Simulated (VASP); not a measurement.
A run of VASP 6.6.1 is set up as follows.

Contents of INCAR:

```
SYSTEM = ErC
PREC     = Accurate       ! precision mode
ENCUT    = 800            ! plane-wave cutoff, eV
EDIFF    = 1E-6           ! SCF threshold, eV
ISMEAR   = 0              ! smearing method
SIGMA    = 0.05           ! smearing width, eV
LREAL    = .FALSE.        ! projectors in reciprocal space
LASPH    = .TRUE.         ! aspherical terms in the spheres
NELM     = 300            ! most SCF steps
ALGO     = All            ! electronic algorithm
ISIF     = 2              ! what is computed and relaxed
LWAVE    = .FALSE.        ! write WAVECAR
LCHARG   = .TRUE.         ! write CHGCAR
GGA      = PE             ! functional
LVHAR    = .TRUE.       
NBANDS   = 20             ! bands
GGA_COMPAT= .FALSE.      
LMAXMIX  = 6              ! l up to which the mixer works
ISEARCH  = 1            
KPAR     = 4
```

KPOINTS

```
regular mesh
0
G
  12 12 12
  0 0 0
```

POSCAR

```
ErC
1.0
    0.0000000000      2.6782677765      2.6782677765
    2.6782677765      0.0000000000      2.6782677765
    2.6782677765      2.6782677765      0.0000000000
Er C
1 1
Direct
    0.0000000000      0.0000000000      0.0000000000
    0.2500000000      0.2500000000      0.2500000000
```

Potentials or basis: VASP PAW PBE potentials, release 64 (Er, C).

Launch:

```console
$ cat potpaw_PBE.64/Er/POTCAR potpaw_PBE.64/C/POTCAR > POTCAR
$ mpirun -np 4 vasp_std > vasp.out
```

(1) Predict the pressure.

(2) What does it give for the band gap on the k mesh?

## Answers

(1) -1.8 GPa.

(2) zero (bands 13 and 14 overlap by 0.02 eV).

Caveat: spin-orbit coupling is left out, which moves the levels of the heavy elements; semilocal functionals describe open f shells poorly, which spoils levels, moments and volumes.

The PBE single point behind this (2 atoms in its input) took 7.3 min of wall time on 4 MPI ranks of AMD EPYC 7R43 (Zen 3). The host was shared with other jobs, which can slow a run.
